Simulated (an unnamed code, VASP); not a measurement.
**One calculation of Ce, two programs**

INCAR

```
  ALGO = Normal
  EDIFF = 1E-6
  ENCUT = 500
  GGA_COMPAT = F
  ISIF = 2
  ISMEAR = -1
  LASPH = T
  LCHARG = F
  LMAXMIX = 6
  LREAL = F
  LWAVE = F
  NBANDS = 12
  NELM = 200
  PREC = Accurate
  SIGMA = 0.1
```

KPOINTS

```
k-points
0
Gamma
  17 17 17
```

Contents of POSCAR:

```
Ce
1.0
    0.0000000000      2.2649297842      2.2649297842
    2.2649297842      0.0000000000      2.2649297842
    2.2649297842      2.2649297842      0.0000000000
Ce
1
Direct
    0.0000000000      0.0000000000      0.0000000000
```

Input for the unnamed code:

```yaml
crystal:
  lattice:
    - [0.0, 2.2649297842, 2.2649297842]
    - [2.2649297842, 0.0, 2.2649297842]
    - [2.2649297842, 2.2649297842, 0.0]
  atoms:
    - { symbol: Ce, position: [0.0, 0.0, 0.0] }
hamiltonian:
  xc: lda
  pseudopotentials:
    kind: paw
    paw:
      Ce: "pseudopotentials/Ce.paw"
basis:
  ecutwfc: 420
  fft_grid_basis: typed
kpoints:
  mp_grid: { grid: [17, 17, 17], shift: [0, 0, 0] }
magnetization:
  spin_polarized: false
scf:
  occupations: { method: fermi_dirac, width: 0.1 }
  lower_state_search: "off"
output:
  stress: true
```

Alike in both runs: task single point; functional LDA; k mesh 17 × 17 × 17; occupations fermi-dirac, width 0.1 eV; no spin polarisation.

```csv
,VASP,unnamed code
version,VASP 6.6.1,unnamed code
potentials or method,"VASP PAW LDA potentials, release 64 (Ce)","plane waves (420 eV) with PAW, scalar-relativistic"
plane-wave cutoff (eV),500,420
valence electrons in the cell,12,12
```

```tsv
	VASP	unnamed code	unnamed code less VASP
pressure (GPa)	-0.7	-0.1	+0.67
```

The unnamed code warns that its potentials were made for another functional, while VASP's fit it. LDA's correlation is that of Perdew and Zunger in VASP and of Perdew and Wang (1992) in the unnamed code.

Neither program's run includes spin-orbit coupling.

How long it took:

|  | unnamed code | VASP |
| --- | --- | --- |
| wall time | 1.8 s | not given |
| run on | 2 threads | 1 core |
| processor | Arm Neoverse V1 | Intel Xeon 8259CL |
| launch command | `dft run input.yaml --threads 2 --pin off --max-ram 5120MiB --backend cpu --events-out ev --progress --plain --runs-dir out` | `mpirun -np 1 vasp_std > vasp.out` |

Each run was timed once on a host shared with other jobs, which can slow it. A time includes anything else that the run computed. The unnamed code was a development build.
